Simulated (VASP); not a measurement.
A run of VASP 6.6.1:

Contents of INCAR:

```
SYSTEM = TiSe2
  PREC = Accurate
  ENCUT = 500
  EDIFF = 1E-6
  ISMEAR = -1
  SIGMA = 0.05
  LREAL = .False.
  LASPH = .True.
  NELM = 120
  ALGO = Normal
  ISIF = 2
  LWAVE = .False.
  LCHARG = .False.
  GGA = CA
  NBANDS = 19
  GGA_COMPAT = .False.
```

The input KPOINTS:

```
regular mesh
0
Gamma
  9 9 5
  0 0 0
```

File POSCAR:

```
TiSe2
1.0
    3.5825316519      0.0000000000      0.0000000000
   -1.7912658260      3.1025634204      0.0000000000
    0.0000000000      0.0000000000      6.0830090605
Se Ti
2 1
Direct
    0.6666666667      0.3333333333      0.7448000000
    0.3333333333      0.6666666667      0.2552000000
    0.0000000000      0.0000000000      0.0000000000
```

Potentials or basis: VASP PAW LDA potentials, release 64 (Se, Ti_sv).

Command:

```bash
$ cat potpaw_LDA.64/Se/POTCAR potpaw_LDA.64/Ti_sv/POTCAR > POTCAR
$ mpirun -np 1 vasp_std > vasp.out
```

Hardware: 1 thread of Intel Xeon 8259CL, on a shared host.

Estimate the wall time of this run.

It took 93 s on 1 thread of Intel Xeon 8259CL (shared host), peak memory 0.19 GiB. Counts: scf iterations 15, k points 50.
